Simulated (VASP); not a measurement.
A run of VASP 6.6.1 is set up as follows.

Contents of INCAR:

```
PREC = Accurate ; ENCUT = 520
EDIFF = 1E-6 ; ISMEAR = -1
SIGMA = 0.1 ; LREAL = F
LASPH = T ; NELM = 150
ALGO = Normal ; ISIF = 2
LWAVE = F ; LCHARG = T
ISPIN = 2 ; MAGMOM = 1.7 1.7
LORBIT = 11 ; LMAXMIX = 4
GGA = PE ; LELF = T
LVHAR = T ; NBANDS = 20
```

The input KPOINTS:

```
Automatic mesh
0
Gamma
  15 15 8
```

The input POSCAR:

```
Co
1.0
    1.2465198935     -2.1590357882      0.0000000000
    1.2465198935      2.1590357882      0.0000000000
    0.0000000000      0.0000000000      4.0369295134
Co
2
Direct
    0.6666666670      0.3333333330      0.2500000000
    0.3333333330      0.6666666670      0.7500000000
```

Potentials or basis: VASP PAW PBE potentials, release 64 (Co).

Command:

```console
$ cat potpaw_PBE.64/Co/POTCAR > POTCAR
$ mpirun -np 1 vasp_std > vasp.out
```

Task: Estimate the site moments.

Result: Co +1.63 μB.

Task: Estimate the pressure.

Result: -0.5 GPa.

Task: Estimate the net moment.

Result: 3.23 μB per cell.

Stress tensor (GPa, compression positive):
```
-0.43  0.00  0.00
 0.00 -0.43  0.00
 0.00  0.00 -0.65
```

The PBE single point behind this (2 atoms in its input) took 1.7 min (wall time) on one MPI rank of AMD EPYC 7R43 (Zen 3). The host was shared with other jobs.
